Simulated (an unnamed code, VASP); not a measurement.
K2S in VASP and in the unnamed code

```xyz
3
Lattice="0.0000 3.6313 3.6313 3.6313 0.0000 3.6313 3.6313 3.6313 0.0000" Properties=species:S:1:pos:R:3 pbc="T T T"
K     1.8156    1.8156    1.8156
K     5.4469    5.4469    5.4469
S     0.0000    0.0000    0.0000
```

Change from the starting cell: volume scaled by 0.94.

Alike in both runs: task single point; functional PBEsol; k mesh 6 × 6 × 6; occupations fermi-dirac, width 0.05 eV; no spin polarisation.

|  | VASP | unnamed code |
| --- | --- | --- |
| version | VASP 6.6.1 | unnamed code |
| potentials or method | VASP PAW PBE potentials, release 64 (K_sv, S), cutoff 500 eV | all-electron LAPW, scalar-relativistic |

```csv
,VASP,unnamed code,unnamed code less VASP
gap on the k mesh at the Fermi level (eV),2.42,2.42,+0.001
least direct gap on the mesh (eV),2.68,2.68,+0.003
pressure (GPa),0.7,0.7,-0.06
```

VASP's potentials were made for PBE, not for PBEsol. The unnamed code ran all-electron here, and VASP with PAW potentials.

How long it took:

- unnamed code: 2 s of wall time on 2 threads of an Arm Neoverse V2, started by `dft run input.yaml --threads 2 --pin off --max-ram 8192MiB --backend cpu --events-out ev --progress --plain --runs-dir out`.

Each run was timed once on a host shared with other jobs, which can slow it. A time includes anything else that the run computed. The unnamed code was a development build.
